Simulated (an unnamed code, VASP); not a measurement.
# Fe3Co: VASP beside the unnamed code

```
Fe Co
1.0
     4.02358    0.00000    0.00000
     0.00000    4.02358    0.00000
     0.00000    0.00000    2.82771
Fe Co
3 1
Cartesian
  2.0118 2.0118 0.0000
  2.0118 0.0000 1.4139
  0.0000 2.0118 1.4139
  0.0000 0.0000 0.0000
```

Alike in both runs: task single point; functional PBEsol; k mesh 10 × 10 × 14; collinear spin.

|  | VASP | unnamed code |
| --- | --- | --- |
| version | VASP 6.6.1 | unnamed code |
| potentials or method | VASP PAW PBE potentials, release 64 (Fe, Co) | scalar-relativistic, plane waves, PAW |
| plane-wave cutoff (eV) | 600 | 420 |
| occupations | methfessel-paxton of order 1, width 0.1 eV | cold, width 0.1 eV |
| valence electrons in the cell | 33 | 65 |

VASP gave:

- gap on the k mesh at the Fermi level (eV): none
- pressure (GPa): -8.0
- traceless stress, the component that is largest in VASP (GPa): -0.07
- net moment per atom (μB): 2.31
- size of the moment on the site where the two differ most (μB): 1.73

Q: Which values does the unnamed code return?

A: gap on the k mesh at the Fermi level (eV): none; pressure (GPa): -7.7; traceless stress, the component that is largest in VASP (GPa): -0.04; net moment per atom (μB): 2.31; size of the moment on the site where the two differ most (μB): 1.81.

VASP's potentials were made for PBE, not for PBEsol. Site moments also hang on the region over which each program counts them. A gap of «none» marks a metal or a gap that the smearing closes. VASP's potentials hold 33 valence electrons a cell and the unnamed code's 65, so a difference there can come from the potentials and not from the codes. The unnamed code's warnings: stability check not made.

Cost of the runs:

|  | VASP | unnamed code |
| --- | --- | --- |
| wall time | not given | 73 s |
| run on | 1 core | 1 thread |
| processor | virtual AMD Turin | virtual AMD Turin (Zen 5) |
| launch command | `mpirun -np 1 vasp_std > vasp.out` | `dft run input.yaml --threads 1 --pin off --max-ram 2560MiB --backend cpu --events-out ev --progress --plain --runs-dir out` |

Each time is that of a single run on a shared host, so it is rough. A time includes anything else that the run computed. The unnamed code was a development build.
